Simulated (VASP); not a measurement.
Crystal: CrCuO2.

```
Cr Cu O
1.0
     1.48670    0.85835    5.70000
    -1.48670    0.85835    5.70000
     0.00000   -1.71669    5.70000
Cr Cu O
1 1 2
Cartesian
  0.0000 0.0000 8.5500
  0.0000 0.0000 0.0000
  0.0000 0.0000 1.8454
  0.0000 0.0000 15.2546
```

Base run:

| Property | Result |
| --- | --- |
| Program | VASP 6.6.1 |
| Functional | PBEsol |
| Potentials or basis | VASP PAW PBE potentials, release 64 (Cr_pv, Cu, O) |
| Cutoff | 600 eV |
| k mesh | 11 × 11 × 11 |
| Occupations | fermi-dirac, width 0.08 eV |
| Spin | collinear spin, ferromagnetic start |
| Starting moments | [3.3, 0.0, 0.0, 0.0] μB |
| Fixed moment | 3.3 μB |

Its results: pressure -1.2 GPa; site moments Cr +2.90; Cu +0.20; O +0.01 μB; largest force 0.066 eV/Å.

**Question.** The run is repeated on the same cell with these changes: fixed moment from 3.3 μB to 2.1 μB; moments at the start from [3.3, 0.0, 0.0, 0.0] to [2.1, 0.0, 0.0, 0.0]. What comes out?

**Answer.** Pressure -6.8 GPa; site moments Cr +2.11; Cu -0.03; O -0.02 μB; largest force 0.052 eV/Å.

Caveats: the PAW data sets were made with another functional, which shifts forces and pressure a little; the total moment is fixed, so each spin has its own Fermi level and the state may be an excited one; the stress differs along the axes, from -9 to -3 GPa (at least some runs).

Of two timed runs behind this (PBEsol single point; inputs of 4 atoms), the shorter needed 14 min of wall time and the longer 33 min, on one MPI rank of Intel Xeon Platinum 8488C (Sapphire Rapids) or virtual AMD Turin. Launch command: `mpirun -np 1 vasp_std > vasp.out`. The hosts were shared with other jobs, which can slow a run.
